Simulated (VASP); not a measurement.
# YRe3 (Pm-3m) in VASP: a series of runs, part 3 of 3

VASP 6.6.1. Earlier steps stand in the parts before.

**5. Single point, LDA**

INCAR

```
PREC = Accurate
ENCUT = 520
EDIFF = 1E-7
ISMEAR = 0
SIGMA = 0.05
LREAL = False
LASPH = True
NELM = 80
ALGO = Normal
ISIF = 2
LWAVE = False
LCHARG = False
GGA = CA
NBANDS = 24
```

KPOINTS

```
regular mesh
0
Gamma
  8 8 8
```

POSCAR

```
YRe3
1.0
    4.1143635288      0.0000000000      0.0000000000
    0.0000000000      4.1143635288      0.0000000000
    0.0000000000      0.0000000000      4.1143635288
Y Re
1 3
Direct
    0.0000000000      0.0000000000      0.0000000000
    0.0000000000      0.5000000000      0.5000000000
    0.5000000000      0.5000000000      0.0000000000
    0.5000000000      0.0000000000      0.5000000000
```

Potentials or basis: VASP PAW LDA potentials, release 64 (Y_sv, Re).

Started as:

```console
$ cat potpaw_LDA.64/Y_sv/POTCAR potpaw_LDA.64/Re/POTCAR > POTCAR
$ mpirun -np 1 vasp_std > vasp.out
```

OUTCAR:

```text
PREC = Accurate
   ENCUT = 520
   EDIFF = 1E-7
   ISMEAR = 0
   LREAL = False
   LASPH = True
   NELM = 80
   ISIF = 2
   GGA = CA

 ion  position               nearest neighbor table
   1  0.000  0.000  0.000-   2 2.91   3 2.91   4 2.91   2 2.91   4 2.91   2 2.91   3 2.91   2 2.91
                             3 2.91   4 2.91   4 2.91   3 2.91
   2  0.000  0.500  0.500-   1 2.91   3 2.91   4 2.91   1 2.91   3 2.91   1 2.91   4 2.91   1 2.91
                             3 2.91   4 2.91   3 2.91   4 2.91
   3  0.500  0.500  0.000-   1 2.91   2 2.91   4 2.91   2 2.91   4 2.91   1 2.91   4 2.91   4 2.91
                             1 2.91   2 2.91   2 2.91   1 2.91
   4  0.500  0.000  0.500-   1 2.91   2 2.91   3 2.91   1 2.91   3 2.91   2 2.91   3 2.91   3 2.91
                             1 2.91   2 2.91   1 2.91   2 2.91

  LATTYP: Found a simple cubic cell.
 ALAT       =     4.1143635288

  Lattice vectors:

 A1 = (   4.1143635288,   0.0000000000,   0.0000000000)
 A2 = (   0.0000000000,   4.1143635288,   0.0000000000)
 A3 = (   0.0000000000,   0.0000000000,   4.1143635288)

Analysis of symmetry for initial positions (statically):
=====================================================================
 Subroutine PRICEL returns:
 Original cell was already a primitive cell.

 Routine SETGRP: Setting up the symmetry group for a
 simple cubic supercell.

 Subroutine GETGRP returns: Found 48 space group operations
 (whereof 48 operations were pure point group operations)
 out of a pool of 48 trial point group operations.

The static configuration has the point symmetry O_h .

Analysis of symmetry for dynamics (positions and initial velocities):
=====================================================================
 Subroutine PRICEL returns:
 Original cell was already a primitive cell.

 Routine SETGRP: Setting up the symmetry group for a
 simple cubic supercell.

 Subroutine GETGRP returns: Found 48 space group operations
 (whereof 48 operations were pure point group operations)
 out of a pool of 48 trial point group operations.

The dynamic configuration has the point symmetry O_h .

 Subroutine INISYM returns: Found 48 space group operations
 (whereof 48 operations are pure point group operations),
 and found     1 'primitive' translations

----------------------------------------------------------------------------------------

                                     Primitive cell

  volume of cell :      69.6479

  direct lattice vectors                    reciprocal lattice vectors
     4.114363529  0.000000000  0.000000000     0.243050959  0.000000000  0.000000000
     0.000000000  4.114363529  0.000000000     0.000000000  0.243050959  0.000000000
     0.000000000  0.000000000  4.114363529     0.000000000  0.000000000  0.243050959

  length of vectors
     4.114363529  4.114363529  4.114363529     0.243050959  0.243050959  0.243050959

  position of ions in fractional coordinates (direct lattice)
     0.000000000  0.000000000  0.000000000
     0.000000000  0.500000000  0.500000000
     0.500000000  0.500000000  0.000000000
     0.500000000  0.000000000  0.500000000

  ion indices of the primitive-cell ions
   primitive index   ion index
                 1           1
                 2           2
                 3           3
                 4           4

----------------------------------------------------------------------------------------

 KPOINTS: regular mesh

Automatic generation of k-mesh.
 Grid dimensions read from file:
 generate k-points for:    8    8    8

 Generating k-lattice:

  Cartesian coordinates                     Fractional coordinates (reciprocal lattice)
     0.030381370  0.000000000  0.000000000     0.125000000  0.000000000  0.000000000
     0.000000000  0.030381370  0.000000000     0.000000000  0.125000000  0.000000000
     0.000000000  0.000000000  0.030381370     0.000000000  0.000000000  0.125000000

  Length of vectors
     0.030381370  0.030381370  0.030381370

  Shift w.r.t. Gamma in fractional coordinates (k-lattice)
     0.000000000  0.000000000  0.000000000

 Subroutine IBZKPT returns following result:
 ===========================================

 Found     35 irreducible k-points:

 Following reciprocal coordinates:
            Coordinates               Weight
  0.000000  0.000000  0.000000      1.000000
  0.125000  0.000000  0.000000      6.000000
  0.250000  0.000000  0.000000      6.000000
  0.375000  0.000000  0.000000      6.000000
  0.500000  0.000000  0.000000      3.000000
  0.125000  0.125000  0.000000     12.000000
[... 16 lines left out ...]
  0.375000  0.375000  0.125000     24.000000
  0.500000  0.375000  0.125000     24.000000
 [... further k-points ...]
   k-points           NKPTS =     35   k-points in BZ     NKDIM =     35   number of bands    NBANDS=     24
   number of dos      NEDOS =    301   number of ions     NIONS =      4
   total plane-waves  NPLWV =  32768
   dimension x,y,z NGX =    32 NGY =   32 NGZ =   32
   dimension x,y,z NGXF=    64 NGYF=   64 NGZF=   64
   ions per type =               1   3
   NGX,Y,Z   is equivalent  to a cutoff of  12.93, 12.93, 12.93 a.u.
   NGXF,Y,Z  is equivalent  to a cutoff of  25.86, 25.86, 25.86 a.u.
 SYSTEM =  unknown system
   PREC   = accura    normal or accurate (medium, high low for compatibility)
   ISTART =      0    job   : 0-new  1-cont  2-samecut
   ICHARG =      2    charge: 1-file 2-atom 10-const
   ISPIN  =      1    spin polarized calculation?
   LNONCOLLINEAR =      F non collinear calculations
   LSORBIT =      F    spin-orbit coupling
   LASPH  =      T    aspherical Exc in radial PAW
   ENCUT  =  520.0 eV  38.22 Ry    6.18 a.u.   7.65  7.65  7.65*2*pi/ulx,y,z
   NELM   =     80;   NELMIN=  2; NELMDL= -5     # of ELM steps
   EDIFF  = 0.1E-06   stopping-criterion for ELM
   LREAL  =      F    real-space projection
   EDIFFG = 0.1E-05   stopping-criterion for IOM
   NSW    =      0    number of steps for IOM
   IBRION =     -1    ionic relax: 0-MD 1-quasi-New 2-CG
   NFREE  =      0    steps in history (QN), initial steepest desc. (CG)
   ISIF   =      2    stress and relaxation
   ISYM   =      2    0-nonsym 1-usesym 2-fastsym
   POTIM  = 0.5000    time-step for ionic-motion
   TEBEG  =    0.0;   TEEND  =   0.0 temperature during run
   PSTRESS=    0.0 pullay stress
   NELECT =      32.0000    total number of electrons
   NUPDOWN=      -1.0000    fix difference up-down
   EMIN   =  10.00;   EMAX   =-10.00  energy-range for DOS
   EFERMI =   0.00;   METHOD = LEGACY
   ISMEAR =     0;   SIGMA  =   0.05  broadening in eV -4-tet -1-fermi 0-gaus
   EFERMI_NEDOS =   21; number of points for ismear=-14 and -15
   IALGO  =     38    algorithm
   IMIX   =      4    mixing-type and parameters
     AMIX     =   0.40;   BMIX     =  1.00
     AMIX_MAG =   1.60;   BMIX_MAG =  1.00
  volume/ion in A,a.u.               =      17.41       117.50
  Fermi-wavevector in a.u.,A,eV,Ry     =   1.263249  2.387194 21.712137  1.595797
  Thomas-Fermi vector in A             =   2.396615
   LORBIT       =      0    0 simple, 1 ext, 2 COOP (PROOUT), +10 PAW based schemes
   GGA     = CA    functional components
   LHFCALC =     F    Hartree Fock is set to
   AEXX    =    0.0000 exact exchange contribution
   IVDW    =     0    specifies the selected vdW correction
   LEPSILON=     F    determine dielectric tensor
   LRPA    =     F    only Hartree local field effects (RPA)
 non-spin polarized calculation
 Gauss-broadening in eV      SIGMA  =   0.05
  energy-cutoff  :      520.00
  volume of cell :       69.65
 maximum number of plane-waves:      1924
 NGX is ok and might be reduce to    32

 number of electron      32.0000002 magnetization

 Free energy of the ion-electron system (eV)
  ---------------------------------------------------
  ext. energy  EPLUGINS =         0.00000000
  ---------------------------------------------------
  free energy    TOTEN  =       -45.29497041 eV

  energy without entropy =      -45.29073116  energy(sigma->0) =      -45.29285078

 E-fermi :   5.9678     XC(G=0): -12.7965

 val. band max:        5.9654157915   @ k =   0.5000   0.5000   0.0000
 cond. band min:       6.0002359759   @ k =   0.2500   0.2500   0.0000
 fundamental gap:      0.0348201843
 Fermi energy:         5.9677868907

 k-point     1 :       0.0000    0.0000    0.0000
  band No.  band energies     occupation
      1     -34.2955      2.00000
      2     -14.6297      2.00000
      3     -14.6297      2.00000
      4     -14.6297      2.00000
      5      -1.9560      2.00000
      6       1.0772      2.00000
[... 637 lines left out ...]
     23      10.5134      0.00000
     24      10.7108      0.00000

 [... further k-points ...]
[... 5 lines left out ...]
  --------------------------------------------------------------------------------------
  -------------------------------------------------------------------------------------
  Total       -4.8660370     -4.8660370     -4.8660370      0.0000000      0.0000000     -0.0000000
  in kB     -111.9381200   -111.9381200   -111.9381200      0.0000000      0.0000000     -0.0000000
  external PRESSURE =    -111.9381200 kB  Pullay stress =       0.0000000 kB

 VOLUME and BASIS-vectors are now :
 -----------------------------------------------------------------------------
  energy-cutoff  :      520.00
  volume of cell :       69.65
      direct lattice vectors                 reciprocal lattice vectors
     4.114363529  0.000000000  0.000000000     0.243050959  0.000000000  0.000000000
     0.000000000  4.114363529  0.000000000     0.000000000  0.243050959  0.000000000
     0.000000000  0.000000000  4.114363529     0.000000000  0.000000000  0.243050959

 POSITION                                       TOTAL-FORCE (eV/Angst)
 -----------------------------------------------------------------------------------
      0.00000      0.00000      0.00000         0.000000      0.000000      0.000000
      0.00000      2.05718      2.05718         0.000000      0.000000      0.000000
      2.05718      2.05718      0.00000         0.000000      0.000000      0.000000
      2.05718      0.00000      2.05718         0.000000      0.000000      0.000000
 -----------------------------------------------------------------------------------
    total drift:                                0.000000     -0.000000     -0.000000

  FREE ENERGIE OF THE ION-ELECTRON SYSTEM (eV)
  ---------------------------------------------------
  free  energy   TOTEN  =       -45.2949704061 eV

  energy  without entropy=      -45.2907311630  energy(sigma->0) =      -45.29285078
```

OSZICAR:

```text
N       E                     dE             d eps       ncg     rms          rms(c)
DAV:   1     0.287394115229E+03    0.28739E+03   -0.13293E+04  1904   0.136E+03
DAV:   2    -0.181621941460E+02   -0.30556E+03   -0.27847E+03  2520   0.667E+02
DAV:   3    -0.457924279179E+02   -0.27630E+02   -0.23976E+02  3080   0.178E+02
DAV:   4    -0.478784016771E+02   -0.20860E+01   -0.20154E+01  3184   0.418E+01
DAV:   5    -0.479406311769E+02   -0.62229E-01   -0.62018E-01  2976   0.625E+00    0.736E+01
DAV:   6    -0.456721485613E+02    0.22685E+01   -0.64253E+00  3256   0.251E+01    0.283E+01
DAV:   7    -0.453170398737E+02    0.35511E+00   -0.74093E-01  2872   0.625E+00    0.122E+01
DAV:   8    -0.452993992744E+02    0.17641E-01   -0.20389E-01  3304   0.390E+00    0.293E+00
DAV:   9    -0.452954857863E+02    0.39135E-02   -0.40652E-02  2704   0.140E+00    0.747E-01
DAV:  10    -0.452949763163E+02    0.50947E-03   -0.35515E-03  3032   0.660E-01    0.132E-01
DAV:  11    -0.452949748009E+02    0.15154E-05   -0.23650E-04  2888   0.146E-01    0.148E-01
DAV:  12    -0.452949702357E+02    0.45652E-05   -0.22402E-05  3248   0.500E-02    0.900E-03
DAV:  13    -0.452949704321E+02   -0.19637E-06   -0.19185E-06  2752   0.112E-02    0.613E-03
DAV:  14    -0.452949704061E+02    0.25942E-07   -0.10837E-07  2040   0.327E-03
   1 F= -.45294970E+02 E0= -.45292851E+02  d E =-.423924E-02
```

Run time: 21 s. Hardware: 1 thread of Intel Xeon 6975P-C (Granite Rapids), shared host; peak memory 0.2 GiB.

Results:

```
Free energy            : -45.2950 eV
Pressure               : -11.2 GPa
Band gap on the k mesh : zero (bands 16 and 17 overlap by 2.02 eV)
```

Levels at points of the mesh, in eV from the Fermi level:
| k point | band 12 | band 13 | band 14 | band 15 | band 16 | band 17 | band 18 | band 19 | band 20 | band 21 |
| --- | --- | --- | --- | --- | --- | --- | --- | --- | --- | --- |
| (0.00, 0.00, 0.00) | -0.57 | -0.57 | -0.57 | 1.72 | 1.72 | 3.15 | 3.51 | 3.51 | 3.51 | 3.80 |
| (0.50, 0.00, 0.00) | -1.92 | -1.75 | -1.75 | -0.63 | -0.30 | 0.25 | 0.64 | 0.64 | 2.08 | 3.32 |
| (0.50, 0.50, 0.00) | -1.71 | -1.71 | -1.55 | -1.54 | -0.34 | -0.11 | 0.00 | 0.00 | 0.97 | 1.06 |
| (0.50, 0.50, 0.50) | -0.75 | -0.75 | -0.75 | 0.03 | 0.03 | 0.23 | 1.86 | 1.86 | 1.86 | 3.21 |

Caveat: the cell stands under tension; spin-orbit coupling is left out, which moves the levels of the heavy elements.

**6. The runs side by side**

```tsv
level	potentials or basis	gap on the mesh (eV)	pressure (GPa)
PBE	VASP PAW PBE potentials, release 64 (Y_sv, Re)	none	-0.4
PBEsol	VASP PAW PBE potentials, release 64 (Y_sv, Re)	none	-7.6
LDA	VASP PAW LDA potentials, release 64 (Y_sv, Re)	none	-11.2
```

Alike in all rows: task single point; no spin polarisation; cell as given; k mesh 8 × 8 × 8; cutoff (eV) 520; smearing gaussian 0.05 eV.

Caveats: spin-orbit coupling is left out, which moves the levels of the heavy elements; the cell stands under tension (at least some runs); the PAW data sets were made with another functional, which shifts forces and pressure a little (at least some runs).

Absolute energies hang on the potentials; compare differences alone.

The gap in the log of VASP goes by the Fermi energy; the results here count the filled bands.